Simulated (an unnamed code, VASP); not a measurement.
## Two plane-wave programs on SnO2

```xyz
6
Lattice="4.8278 0.0000 0.0000 0.0000 4.8278 0.0000 0.0000 0.0000 3.2379" Properties=species:S:1:pos:R:3 pbc="T T T"
Sn    2.4139    2.4139    1.6190
Sn    0.0000    0.0000    0.0000
O     1.5861    1.5864    0.0000
O     4.0000    0.8275    1.6190
O     0.8278    4.0003    1.6190
O     3.2417    3.2414    0.0000
```

Alike in both runs: task single point; functional PBE; k mesh 6 × 6 × 8; occupations gaussian, width 0.05 eV; no spin polarisation.

|  | VASP | unnamed code |
| --- | --- | --- |
| version | VASP 6.6.1 | unnamed code |
| potentials or method | VASP PAW PBE potentials, release 64 (Sn_d, O) | scalar-relativistic, plane waves, PAW |
| plane-wave cutoff (eV) | 520 | 520 |
| valence electrons in the cell | 52 | 52 |

VASP gave:

| Property | Result |
| --- | --- |
| gap on the k mesh at the Fermi level (eV) | 1.08 |
| least direct gap on the mesh (eV) | 1.08 |
| pressure (GPa) | 10.6 |
| traceless stress, the component that is largest in VASP (GPa) | 4.12 |
| rms of the force components (eV/Å) | 1.706 |

Task: Estimate the unnamed code's values.

Result: gap on the k mesh at the Fermi level (eV): 1.09; least direct gap on the mesh (eV): 1.09; pressure (GPa): 9.9; traceless stress, the component that is largest in VASP (GPa): 3.46; rms of the force components (eV/Å): 1.675.

Atom by atom the forces differ by 0.030 eV/Å (rms over components).

Time and hardware:

|  | VASP | unnamed code |
| --- | --- | --- |
| wall time | not given | 2.7 s |
| run on | 1 core | 2 threads |
| processor | Intel Xeon Platinum 8559C (Emerald Rapids) | AMD EPYC 9R45 (Zen 5) |
| launch command | `mpirun -np 1 vasp_std > vasp.out` | `dft run input.yaml --threads 2 --pin off --max-ram 4096MiB --backend cpu --events-out ev --progress --plain --runs-dir out` |

Each run was timed once on a host shared with other jobs, which can slow it. A time includes anything else that the run computed. The unnamed code was a development build.
